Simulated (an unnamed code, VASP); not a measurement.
# MgSe: VASP beside the unnamed code

The input POSCAR:

```
MgSe
1.0
    0.0000000000      2.9735414862      2.8843352416
    2.9735414862      0.0000000000      2.8843352416
    2.9735414862      2.9735414862      0.0000000000
Mg Se
1 1
Direct
    0.0000000000      0.0000000000      0.0000000000
    0.2500000000      0.2500000000      0.2500000000
```

Contents of INCAR.step1:

```
ALGO     = Normal         # electronic algorithm
EDIFF    = 1E-5           # SCF threshold, eV
ENCUT    = 660            # plane-wave cutoff, eV
GGA      = PE             # functional
GGA_COMPAT= False        
ISMEAR   = 0              # smearing method
LASPH    = True           # aspherical terms in the spheres
LCHARG   = False          # write CHGCAR
LREAL    = False          # projectors in reciprocal space
LWAVE    = True           # write WAVECAR
NBANDS   = 11             # bands
NELM     = 120            # most SCF steps
PREC     = Accurate       # precision mode
SIGMA    = 0.01           # smearing width, eV
```

File INCAR.step2:

```
ALGO     = Normal         # electronic algorithm
EDIFF    = 1E-6           # SCF threshold, eV
ENCUT    = 660            # plane-wave cutoff, eV
GGA_COMPAT= False        
ISIF     = 2              # what is computed and relaxed
ISMEAR   = 0              # smearing method
ISTART   = 1            
LASPH    = True           # aspherical terms in the spheres
LCHARG   = True           # write CHGCAR
LELF     = True           # ELF
LMIXTAU  = True         
LREAL    = False          # projectors in reciprocal space
LVHAR    = True         
LWAVE    = False          # write WAVECAR
METAGGA  = R2SCAN         # meta-GGA
NBANDS   = 11             # bands
NELM     = 120            # most SCF steps
PREC     = Accurate       # precision mode
SIGMA    = 0.01           # smearing width, eV
```

The input KPOINTS:

```
k-points
0
Gamma
  8 8 8
```

Input for the unnamed code:

```yaml
crystal:
  lattice:
    - [0.0, 2.9735414862, 2.8843352416]
    - [2.9735414862, 0.0, 2.8843352416]
    - [2.9735414862, 2.9735414862, 0.0]
  atoms:
    - { symbol: Mg, position: [0.0, 0.0, 0.0] }
    - { symbol: Se, position: [0.25, 0.25, 0.25] }
kpoints:
  mp_grid: { grid: [8, 8, 8] }
  band_path:
    path:
      - [0.0, 0.0, 0.0]
      - [-0.5, -0.5, 0.0]
      - [-0.375, -0.375, 0.25]
      - [-0.375, 0.0, 0.375]
      - [0.0, 0.0, 0.5]
      - [-0.5, -0.25, 0.25]
    npoints: 1
hamiltonian:
  xc: r2scan
scf:
  occupations: { method: fixed }
  n_extra_bands: 4
output:
  forces: true
  stress: true
  eigenvalues: true
```

Change from the starting cell: uniaxial_z strain -3.0%.

Alike in both runs: task single point; functional r2SCAN; k mesh 8 × 8 × 8; no spin polarisation.

```csv
,VASP,unnamed code
version,VASP 6.6.1,unnamed code
potentials or method,"VASP PAW PBE potentials, release 64 (Mg, Se)","plane waves, PAW"
plane-wave cutoff (eV),660,500
occupations,"gaussian, width 0.01 eV",fixed
valence electrons in the cell,8,26
```

|  | VASP | unnamed code | unnamed code less VASP |
| --- | --- | --- | --- |
| gap on the k mesh at the Fermi level (eV) | 3.40 | 3.42 | +0.015 |
| pressure (GPa) | 1.4 | 1.6 | +0.19 |
| traceless stress, the component that is largest in VASP (GPa) | 0.34 | 0.33 | -0.008 |

VASP's potentials were made for PBE, not for r2SCAN. VASP's potentials hold 8 valence electrons a cell and the unnamed code's 26, so a difference there can come from the potentials and not from the codes.

Run times:

- unnamed code: 3.9 s of wall time on 2 threads of an AMD EPYC 7R13 (Zen 3), started by `dft run input.yaml --threads 2 --pin off --max-ram 29491MiB --backend cpu --events-out ev --progress --plain --runs-dir out`.

Each time is that of a single run on a host shared with other jobs, which can slow it. A time includes anything else that the run computed. The unnamed code was a development build. These times show the scale of the cost.
